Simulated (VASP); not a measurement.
Here is a VASP 6.6.1 calculation.

Contents of INCAR:

```
PREC = Accurate ; ENCUT = 520
EDIFF = 1E-7 ; ISMEAR = 0
SIGMA = 0.02 ; LREAL = False
LASPH = True ; NELM = 80
ALGO = Normal ; ISIF = 2
LWAVE = False ; LCHARG = False
NBANDS = 16
```

File KPOINTS:

```
regular mesh
0
Gamma
  12 12 6
```

File POSCAR:

```
Si
1.0
    3.8018234026      0.0000000000      0.0000000000
   -1.9009117013      3.2924756474      0.0000000000
    0.0000000000      0.0000000000      6.2900827969
Si
4
Direct
    0.3333333333      0.6666666667      0.0630541469
    0.6666666667      0.3333333333      0.5630541469
    0.3333333333      0.6666666667      0.4369458531
    0.6666666667      0.3333333333      0.9369458531
```

Potentials or basis: VASP PAW LDA potentials, release 64 (Si).

Run with:

```bash
$ cat potpaw_LDA.64/Si/POTCAR > POTCAR
$ mpirun -np 1 vasp_std > vasp.out
```

Predict the pressure.

0.0 GPa.

What does it give for the band gap on the k mesh?

0.27 eV (least direct gap 1.00 eV).

A k mesh can miss the band edges.

The LDA single point behind this (4 atoms in its input) took 71 s (wall time) on one MPI rank of Intel Xeon Platinum 8259CL (Skylake/Cascade Lake). The host was shared with other jobs.
